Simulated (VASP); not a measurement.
# KMgF3 (P4/mmm) in VASP: relaxation of cell and atoms with PBE

Aim: the relaxation of cell and atoms of KMgF3 with PBE.

All numbers are computed with VASP 6.6.1; they aren't measurements. Logs are shortened: lines on timing, memory, paths and dates and some standing lists are left out, and cuts for length are marked.

### 1 The cell of the first run

Symmetry: P4/mmm, No. 123, tetragonal system. The conventional cell has a = 4.056 Å, b = 4.056 Å, c = 4.138 Å, α = 90.00°, β = 90.00°, γ = 90.00°. K (site symmetry 4/mmm) has 12 F at 2.87 to 2.90 Å and 8 Mg at 3.54 Å within 3.8 Å. Within 2.7 Å of Mg (site symmetry 4/mmm) lie 6 F at 2.03 to 2.07 Å. Within 2.7 Å of F (site symmetry 4/mmm) lie 2 Mg at 2.07 Å. F (site symmetry mmm) has 2 Mg at 2.03 Å within 2.7 Å.

### 2 Relaxation of cell and atoms, PBE

Contents of INCAR:

```
ALGO = Normal
EDIFF = 1E-7
EDIFFG = -0.01
ENCUT = 600
GGA = PE
GGA_COMPAT = F
IBRION = 2
ISIF = 3
ISMEAR = 0
LASPH = T
LCHARG = F
LREAL = F
LWAVE = F
NELM = 120
NELMIN = 4
NSW = 80
PREC = Accurate
SIGMA = 0.01
```

Contents of KPOINTS:

```
k-points
0
Gamma
  4 4 4
```

Contents of POSCAR:

```
KMgF3
1.0
    4.0560404519      0.0000000000      0.0000000000
    0.0000000000      4.0560404519      0.0000000000
    0.0000000000      0.0000000000      4.1379779042
K Mg F
1 1 3
Direct
    0.0000000000      0.0000000000      0.0000000000
    0.5000000000      0.5000000000      0.5000000000
    0.5000000000      0.5000000000      0.0000000000
    0.5000000000      0.0000000000      0.5000000000
    0.0000000000      0.5000000000      0.5000000000
```

Potentials or basis: VASP PAW PBE potentials, release 64 (K_sv, Mg, F).

Command:

```bash
$ cat potpaw_PBE.64/K_sv/POTCAR potpaw_PBE.64/Mg/POTCAR potpaw_PBE.64/F/POTCAR > POTCAR
$ mpirun -np 1 vasp_std > vasp.out
```

OUTCAR:

```text
EDIFF = 1E-7
   EDIFFG = -0.01
   ENCUT = 600
   GGA = PE
   IBRION = 2
   ISIF = 3
   ISMEAR = 0
   LASPH = T
   LREAL = F
   NELM = 120
   NELMIN = 4
   NSW = 80
   PREC = Accurate

 ion  position               nearest neighbor table
   1  0.000  0.000  0.000-   2 3.54   2 3.54   2 3.54   2 3.54   2 3.54   2 3.54   2 3.54   2 3.54

   2  0.500  0.500  0.500-   4 2.03   5 2.03   4 2.03   5 2.03   3 2.07   3 2.07   1 3.54   1 3.54
                             1 3.54   1 3.54   1 3.54   1 3.54   1 3.54   1 3.54
   3  0.500  0.500  0.000-   2 2.07   2 2.07
   4  0.500  0.000  0.500-   2 2.03   2 2.03
   5  0.000  0.500  0.500-   2 2.03   2 2.03

  LATTYP: Found a simple tetragonal cell.
 ALAT       =     4.0560404519
 C/A-ratio  =     1.0202013400

  Lattice vectors:

 A1 = (   4.0560404519,   0.0000000000,   0.0000000000)
 A2 = (   0.0000000000,   4.0560404519,   0.0000000000)
 A3 = (   0.0000000000,   0.0000000000,   4.1379779042)

Analysis of symmetry for initial positions (statically):
=====================================================================
 Subroutine PRICEL returns:
 Original cell was already a primitive cell.

 Routine SETGRP: Setting up the symmetry group for a
 simple tetragonal supercell.

 Subroutine GETGRP returns: Found 16 space group operations
 (whereof 16 operations were pure point group operations)
 out of a pool of 16 trial point group operations.

The static configuration has the point symmetry D_4h.

Analysis of symmetry for dynamics (positions and initial velocities):
=====================================================================
 Subroutine PRICEL returns:
 Original cell was already a primitive cell.

 Routine SETGRP: Setting up the symmetry group for a
 simple tetragonal supercell.

 Subroutine GETGRP returns: Found 16 space group operations
 (whereof 16 operations were pure point group operations)
 out of a pool of 16 trial point group operations.

The dynamic configuration has the point symmetry D_4h.

 Subroutine INISYM returns: Found 16 space group operations
 (whereof 16 operations are pure point group operations),
 and found     1 'primitive' translations

----------------------------------------------------------------------------------------

                                     Primitive cell

  volume of cell :      68.0758

  direct lattice vectors                    reciprocal lattice vectors
     4.056040452  0.000000000  0.000000000     0.246545865  0.000000000  0.000000000
     0.000000000  4.056040452  0.000000000     0.000000000  0.246545865  0.000000000
     0.000000000  0.000000000  4.137977904     0.000000000  0.000000000  0.241663929

  length of vectors
     4.056040452  4.056040452  4.137977904     0.246545865  0.246545865  0.241663929

  position of ions in fractional coordinates (direct lattice)
     0.000000000  0.000000000  0.000000000
     0.500000000  0.500000000  0.500000000
     0.500000000  0.500000000  0.000000000
     0.500000000  0.000000000  0.500000000
     0.000000000  0.500000000  0.500000000

  ion indices of the primitive-cell ions
   primitive index   ion index
                 1           1
                 2           2
                 3           3
                 4           4
                 5           5

----------------------------------------------------------------------------------------

 KPOINTS: k-points

Automatic generation of k-mesh.
 Grid dimensions read from file:
 generate k-points for:    4    4    4

 Generating k-lattice:

  Cartesian coordinates                     Fractional coordinates (reciprocal lattice)
     0.061636466  0.000000000  0.000000000     0.250000000  0.000000000  0.000000000
     0.000000000  0.061636466  0.000000000     0.000000000  0.250000000  0.000000000
     0.000000000  0.000000000  0.060415982     0.000000000  0.000000000  0.250000000

  Length of vectors
     0.061636466  0.061636466  0.060415982

  Shift w.r.t. Gamma in fractional coordinates (k-lattice)
     0.000000000  0.000000000  0.000000000

 Subroutine IBZKPT returns following result:
 ===========================================

 Found     18 irreducible k-points:

 Following reciprocal coordinates:
            Coordinates               Weight
  0.000000  0.000000  0.000000      1.000000
  0.250000  0.000000  0.000000      4.000000
  0.500000  0.000000  0.000000      2.000000
  0.250000  0.250000  0.000000      4.000000
  0.500000  0.250000  0.000000      4.000000
  0.500000  0.500000  0.000000      1.000000
[... 10 lines left out ...]
  0.500000  0.250000  0.500000      4.000000
  0.500000  0.500000  0.500000      1.000000
   k-points           NKPTS =     18   k-points in BZ     NKDIM =     18   number of bands    NBANDS=     20
   number of dos      NEDOS =    301   number of ions     NIONS =      5
   total plane-waves  NPLWV =  36864
   dimension x,y,z NGX =    32 NGY =   32 NGZ =   36
   dimension x,y,z NGXF=    64 NGYF=   64 NGZF=   72
   ions per type =               1   1   3
   NGX,Y,Z   is equivalent  to a cutoff of  13.12, 13.12, 14.46 a.u.
   NGXF,Y,Z  is equivalent  to a cutoff of  26.23, 26.23, 28.93 a.u.
 SYSTEM =  unknown system
   PREC   = accura    normal or accurate (medium, high low for compatibility)
   ISTART =      0    job   : 0-new  1-cont  2-samecut
   ICHARG =      2    charge: 1-file 2-atom 10-const
   ISPIN  =      1    spin polarized calculation?
   LNONCOLLINEAR =      F non collinear calculations
   LSORBIT =      F    spin-orbit coupling
   LASPH  =      T    aspherical Exc in radial PAW
   ENCUT  =  600.0 eV  44.10 Ry    6.64 a.u.   8.10  8.10  8.26*2*pi/ulx,y,z
   NELM   =    120;   NELMIN=  4; NELMDL= -5     # of ELM steps
   EDIFF  = 0.1E-06   stopping-criterion for ELM
   LREAL  =      F    real-space projection
   EDIFFG = -.1E-01   stopping-criterion for IOM
   NSW    =     80    number of steps for IOM
   IBRION =      2    ionic relax: 0-MD 1-quasi-New 2-CG
   NFREE  =      1    steps in history (QN), initial steepest desc. (CG)
   ISIF   =      3    stress and relaxation
   ISYM   =      2    0-nonsym 1-usesym 2-fastsym
   POTIM  = 0.5000    time-step for ionic-motion
   TEBEG  =    0.0;   TEEND  =   0.0 temperature during run
   PSTRESS=    0.0 pullay stress
   NELECT =      32.0000    total number of electrons
   NUPDOWN=      -1.0000    fix difference up-down
   EMIN   =  10.00;   EMAX   =-10.00  energy-range for DOS
   EFERMI =   0.00;   METHOD = LEGACY
   ISMEAR =     0;   SIGMA  =   0.01  broadening in eV -4-tet -1-fermi 0-gaus
   EFERMI_NEDOS =   21; number of points for ismear=-14 and -15
   IALGO  =     38    algorithm
   IMIX   =      4    mixing-type and parameters
     AMIX     =   0.40;   BMIX     =  1.00
     AMIX_MAG =   1.60;   BMIX_MAG =  1.00
  volume/ion in A,a.u.               =      13.62        91.88
  Fermi-wavevector in a.u.,A,eV,Ry     =   1.272899  2.405430 22.045134  1.620272
  Thomas-Fermi vector in A             =   2.405752
   LORBIT       =      0    0 simple, 1 ext, 2 COOP (PROOUT), +10 PAW based schemes
   GGA     = PE    functional components
   LHFCALC =     F    Hartree Fock is set to
   AEXX    =    0.0000 exact exchange contribution
   IVDW    =     0    specifies the selected vdW correction
   LEPSILON=     F    determine dielectric tensor
   LRPA    =     F    only Hartree local field effects (RPA)
 conjugate gradient relaxation of ions
 non-spin polarized calculation
 Gauss-broadening in eV      SIGMA  =   0.01
  energy-cutoff  :      600.00
  volume of cell :       68.08
 maximum number of plane-waves:      2296
   NGX = 17   NGY = 17   NGZ = 17

--------------------------------------- Ionic step        1  -------------------------------------------

 number of electron      32.0000030 magnetization

 Free energy of the ion-electron system (eV)
  ---------------------------------------------------
  ext. energy  EPLUGINS =         0.00000000
  ---------------------------------------------------
  free energy    TOTEN  =       -24.44593203 eV

  energy without entropy =      -24.44593203  energy(sigma->0) =      -24.44593203

------------------------ aborting loop because EDIFF is reached ----------------------------------------

  FORCE on cell =-STRESS in cart. coord.  units (eV):
  Direction    XX          YY          ZZ          XY          YZ          ZX
  --------------------------------------------------------------------------------------
  -------------------------------------------------------------------------------------
  Total       -0.5787050     -0.5787050     -1.1891749      0.0000000     -0.0000000      0.0000000
  in kB      -13.6199375    -13.6199375    -27.9874679      0.0000000     -0.0000000      0.0000000
  external PRESSURE =     -18.4091143 kB  Pullay stress =       0.0000000 kB
[... 180 lines left out ...]
  energy  without entropy=      -24.4619937999  energy(sigma->0) =      -24.46199380

--------------------------------------- Ionic step        6  -------------------------------------------

 number of electron      32.0000026 magnetization

 Free energy of the ion-electron system (eV)
  ---------------------------------------------------
  ext. energy  EPLUGINS =         0.00000000
  ---------------------------------------------------
  free energy    TOTEN  =       -24.46205628 eV

  energy without entropy =      -24.46205628  energy(sigma->0) =      -24.46205628

 E-fermi :  -1.7593     XC(G=0):  -9.4769

 val. band max:       -1.8118005698   @ k =   0.5000   0.5000   0.5000
 cond. band min:       5.1835484506   @ k =   0.0000   0.0000   0.0000
 fundamental gap:      6.9953490204
 Fermi energy:        -1.7592948571

 k-point     1 :       0.0000    0.0000    0.0000
  band No.  band energies     occupation
      1     -27.5500      2.00000
      2     -21.8218      2.00000
      3     -21.2220      2.00000
      4     -21.2214      2.00000
      5     -11.0369      2.00000
      6     -11.0369      2.00000
[... 12 lines left out ...]
     19       8.2129      0.00000
[... 422 lines left out ...]
  FREE ENERGIE OF THE ION-ELECTRON SYSTEM (eV)
  ---------------------------------------------------
  free  energy   TOTEN  =       -24.4620562802 eV

  energy  without entropy=      -24.4620562802  energy(sigma->0) =      -24.46205628

 reached required accuracy - stopping structural energy minimisation
```

Wall time 2 min (1 thread of Intel Xeon 8259CL, shared host); peak memory 0.21 GiB.

What came out:

```yaml
Free_energy: -24.4621 eV
Relaxed_volume: 13.21 Å³/atom
Relaxed_cell: a = 4.042 Å, b = 4.042 Å, c = 4.042 Å, α = 90.00°, β = 90.00°, γ = 90.00°
Space_group_after_relaxing_to_0.1_Å: Pm-3m (No. 221)
Energy_gained_by_relaxing: 3.2 meV/atom
Ionic_steps: 6
Pressure_after_relaxing: 0.0 GPa
Band_gap_on_the_k_mesh: 7.00 eV (least direct gap 7.32 eV)
```

The path:
```tsv
step	energy change (eV)	largest force (eV/Å)	pressure (GPa)	volume (Å³)
1	0.0000	0.0000	-1.84	68.08
2	-0.0132	0.0000	-0.45	66.55
3	-0.0144	0.0000	0.17	65.93
4	-0.0155	0.0000	0.13	65.98
5	-0.0161	0.0000	0.00	66.07
6	-0.0161	0.0000	0.04	66.05
```

Final structure:
```
K Mg F
1.0
     4.04243    0.00000    0.00000
     0.00000    4.04243    0.00000
     0.00000    0.00000    4.04173
K Mg F
1 1 3
Direct
  0.00000 0.00000 0.00000
  0.50000 0.50000 0.50000
  0.50000 0.50000 0.00000
  0.50000 0.00000 0.50000
  0.00000 0.50000 0.50000
```
